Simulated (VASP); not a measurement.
# Sm (P6_3/mmc) in VASP: single point with PBE

Aim: the single point of Sm with PBE.

All numbers are computed with VASP 6.6.1; they aren't measurements. Logs are shortened: lines on timing, memory, paths and dates and some standing lists are left out, and cuts for length are marked.

### 1 The cell of the first run

The structure is hexagonal, space group P6_3/mmc (No. 194). The conventional cell has a = 3.837 Å, b = 3.837 Å, c = 6.153 Å, α = 90.00°, β = 90.00°, γ = 120.00°. Sm (site symmetry -6m2) has 12 Sm at 3.79 to 3.84 Å within 5.0 Å.

This isn't the form of Sm at room conditions, which is rhombohedral.

### 2 Single point, PBE, collinear spin, ferromagnetic start

INCAR

```
SYSTEM = Sm
PREC = Accurate
ENCUT = 520
EDIFF = 1E-7
ISMEAR = 0
SIGMA = 0.05
LREAL = .False.
LASPH = .True.
NELM = 150
ALGO = Normal
ISIF = 2
LWAVE = .False.
LCHARG = .True.
ISPIN = 2
MAGMOM = 6.8 6.8
LORBIT = 11
LMAXMIX = 6
GGA = PE
LELF = .True.
LVHAR = .True.
NBANDS = 27
```

KPOINTS

```
regular mesh
0
Gamma
  12 12 8
  0 0 0
```

POSCAR

```
Sm
1.0
    3.8371005467      0.0000000000      0.0000000000
   -1.9185502733      3.3230265503      0.0000000000
    0.0000000000      0.0000000000      6.1525681496
Sm
2
Direct
    0.3333333333      0.6666666667      0.7500000000
    0.6666666667      0.3333333333      0.2500000000
```

Potentials or basis: VASP PAW PBE potentials, release 64 (Sm).

Launch:

```bash
cat potpaw_PBE.64/Sm/POTCAR > POTCAR
mpirun -np 1 vasp_std > vasp.out
```

OUTCAR:

```text
SYSTEM = Sm
   PREC = Accurate
   ENCUT = 520
   EDIFF = 1E-7
   ISMEAR = 0
   LREAL = .False.
   LASPH = .True.
   NELM = 150
   ISIF = 2
   ISPIN = 2
   LORBIT = 11
   GGA = PE

 ion  position               nearest neighbor table
   1  0.333  0.667  0.750-
   2  0.667  0.333  0.250-

  LATTYP: Found a hexagonal cell.
 ALAT       =     3.8371005467
 C/A-ratio  =     1.6034419934

  Lattice vectors:

 A1 = (   3.8371005467,   0.0000000000,   0.0000000000)
 A2 = (  -1.9185502733,   3.3230265503,   0.0000000000)
 A3 = (   0.0000000000,   0.0000000000,   6.1525681496)

Analysis of symmetry for initial positions (statically):
=====================================================================
 Subroutine PRICEL returns:
 Original cell was already a primitive cell.

 Routine SETGRP: Setting up the symmetry group for a
 hexagonal supercell.

 Subroutine GETGRP returns: Found 24 space group operations
 (whereof 12 operations were pure point group operations)
 out of a pool of 24 trial point group operations.

The static configuration has the point symmetry D_3d.
 The point group associated with its full space group is D_6h.

Analysis of symmetry for dynamics (positions and initial velocities):
=====================================================================
 Subroutine PRICEL returns:
 Original cell was already a primitive cell.

 Routine SETGRP: Setting up the symmetry group for a
 hexagonal supercell.

 Subroutine GETGRP returns: Found 24 space group operations
 (whereof 12 operations were pure point group operations)
 out of a pool of 24 trial point group operations.

The dynamic configuration has the point symmetry D_3d.
 The point group associated with its full space group is D_6h.

Analysis of structural, dynamic, and magnetic symmetry:
=====================================================================
 Subroutine PRICEL returns:
 Original cell was already a primitive cell.

 Routine SETGRP: Setting up the symmetry group for a
 hexagonal supercell.

 Subroutine GETGRP returns: Found 24 space group operations
 (whereof 12 operations were pure point group operations)
[... 112 lines left out ...]
   TEBEG  =    0.0;   TEEND  =   0.0 temperature during run
   PSTRESS=    0.0 pullay stress
   NELECT =      32.0000    total number of electrons
   NUPDOWN=      -1.0000    fix difference up-down
   EMIN   =  10.00;   EMAX   =-10.00  energy-range for DOS
   EFERMI =   0.00;   METHOD = LEGACY
   ISMEAR =     0;   SIGMA  =   0.05  broadening in eV -4-tet -1-fermi 0-gaus
   EFERMI_NEDOS =   21; number of points for ismear=-14 and -15
   IALGO  =     38    algorithm
   IMIX   =      4    mixing-type and parameters
     AMIX     =   0.40;   BMIX     =  1.00
     AMIX_MAG =   1.60;   BMIX_MAG =  1.00
  volume/ion in A,a.u.               =      39.23       264.70
  Fermi-wavevector in a.u.,A,eV,Ry     =   1.214116  2.294347 20.056060  1.474079
  Thomas-Fermi vector in A             =   2.349547
   LORBIT       =     11    0 simple, 1 ext, 2 COOP (PROOUT), +10 PAW based schemes
   GGA     = PE    functional components
   LHFCALC =     F    Hartree Fock is set to
   AEXX    =    0.0000 exact exchange contribution
   IVDW    =     0    specifies the selected vdW correction
   LEPSILON=     F    determine dielectric tensor
   LRPA    =     F    only Hartree local field effects (RPA)
 spin polarized calculation
 Gauss-broadening in eV      SIGMA  =   0.05
  energy-cutoff  :      520.00
  volume of cell :       78.45
 maximum number of plane-waves:      2139
 NGX is ok and might be reduce to    30

 number of electron      31.9999994 magnetization      13.2929158

 Free energy of the ion-electron system (eV)
  ---------------------------------------------------
  ext. energy  EPLUGINS =         0.00000000
  ---------------------------------------------------
  free energy    TOTEN  =       -18.65897037 eV

  energy without entropy =      -18.63897864  energy(sigma->0) =      -18.64897451

 E-fermi :   2.4103     XC(G=0):  -9.1360

 val. band max:        2.4095705507   @ k =   0.1667   0.1667   0.5000
 cond. band min:       2.4120085049   @ k =   0.2500   0.0000   0.2500
 fundamental gap:      0.0024379542
 Fermi energy:         2.4102822573

 spin component 1

 k-point     1 :       0.0000    0.0000    0.0000
  band No.  band energies     occupation
      1     -37.6833      1.00000
      2     -37.6247      1.00000
      3     -17.6333      1.00000
      4     -17.1050      1.00000
      5     -17.1050      1.00000
      6     -17.0136      1.00000
[... 709 lines left out ...]
     26       2.9117      0.00000
     27       3.8453      0.00000

 [... further k-points ...]

 spin component 2

 k-point     1 :       0.0000    0.0000    0.0000
  band No.  band energies     occupation
      1     -34.9745      1.00000
      2     -34.9040      1.00000
      3     -15.6354      1.00000
      4     -15.0320      1.00000
      5     -15.0320      1.00000
      6     -14.9291      1.00000
[... 709 lines left out ...]
     26       6.3620      0.00000
     27       6.5106      0.00000

 [... further k-points ...]
[... 5 lines left out ...]
  --------------------------------------------------------------------------------------
  -------------------------------------------------------------------------------------
  Total       -0.0684597     -0.0684597     -0.0702295     -0.0000000      0.0000000      0.0000000
  in kB       -1.3981442     -1.3981442     -1.4342900     -0.0000000      0.0000000      0.0000000
  external PRESSURE =      -1.4101928 kB  Pullay stress =       0.0000000 kB

 VOLUME and BASIS-vectors are now :
 -----------------------------------------------------------------------------
  energy-cutoff  :      520.00
  volume of cell :       78.45
      direct lattice vectors                 reciprocal lattice vectors
     3.837100547  0.000000000  0.000000000     0.260613447  0.150465244  0.000000000
    -1.918550273  3.323026550  0.000000000     0.000000000  0.300930488  0.000000000
     0.000000000  0.000000000  6.152568150     0.000000000  0.000000000  0.162533754

 POSITION                                       TOTAL-FORCE (eV/Angst)
 -----------------------------------------------------------------------------------
     -0.00000      2.21535      4.61443        -0.000000      0.000000      0.000000
      1.91855      1.10768      1.53814         0.000000     -0.000000      0.000000
 -----------------------------------------------------------------------------------
    total drift:                               -0.000000      0.000000     -0.000000

  FREE ENERGIE OF THE ION-ELECTRON SYSTEM (eV)
  ---------------------------------------------------
  free  energy   TOTEN  =       -18.6589703672 eV

  energy  without entropy=      -18.6389786440  energy(sigma->0) =      -18.64897451

 total charge

# of ion       s       p       d       f       tot
--------------------------------------------------
    1        2.074   5.625   0.379   5.540  13.617
    2        2.074   5.625   0.379   5.540  13.617
--------------------------------------------------
tot          4.148  11.250   0.757  11.079  27.234

 magnetization (x)

# of ion       s       p       d       f       tot
--------------------------------------------------
    1       -0.005  -0.059   0.241   5.537   5.713
    2       -0.005  -0.059   0.241   5.537   5.713
--------------------------------------------------
tot         -0.010  -0.119   0.482  11.074  11.427
```

OSZICAR:

```text
N       E                     dE             d eps       ncg     rms          rms(c)
DAV:   1     0.277263377768E+03    0.27726E+03   -0.11253E+04 13180   0.486E+03
DAV:   2     0.516426962372E+02   -0.22562E+03   -0.20363E+03 13532   0.353E+02
DAV:   3    -0.599554085261E+01   -0.57638E+02   -0.56409E+02 16787   0.198E+02
[... 23 lines left out ...]
DAV:  27    -0.186589695589E+02   -0.14566E-05   -0.70278E-06 19336   0.463E-02    0.462E-02
DAV:  28    -0.186589701039E+02   -0.54498E-06   -0.27682E-06 17906   0.174E-02    0.214E-02
DAV:  29    -0.186589700411E+02    0.62778E-07   -0.14509E-06 15192   0.123E-02    0.112E-02
DAV:  30    -0.186589702757E+02   -0.23465E-06   -0.63349E-07 15155   0.113E-02    0.489E-03
DAV:  31    -0.186589703672E+02   -0.91490E-07   -0.13457E-07 11541   0.760E-03
   1 F= -.18658970E+02 E0= -.18648975E+02  d E =-.199917E-01  mag=    13.2929
```

It took 20 min on 1 thread of Intel Xeon Platinum 8259CL at 2.50GHz (Skylake/Cascade Lake), shared host; peak memory 0.45 GiB.

What came out:

* Free energy: -18.6590 eV
* Pressure: -0.1 GPa
* Net moment: 13.29 μB per cell
* Site moments: Sm +5.71 μB
* Valence electrons inside the program's atomic spheres: Sm 13.62

Caveat: the magnetic or orbital state may not be the lowest; spin-orbit coupling is left out, which moves the levels of the heavy elements; semilocal functionals describe open f shells poorly, which spoils levels, moments and volumes. The state reached can hang on the start; a lower one may exist.
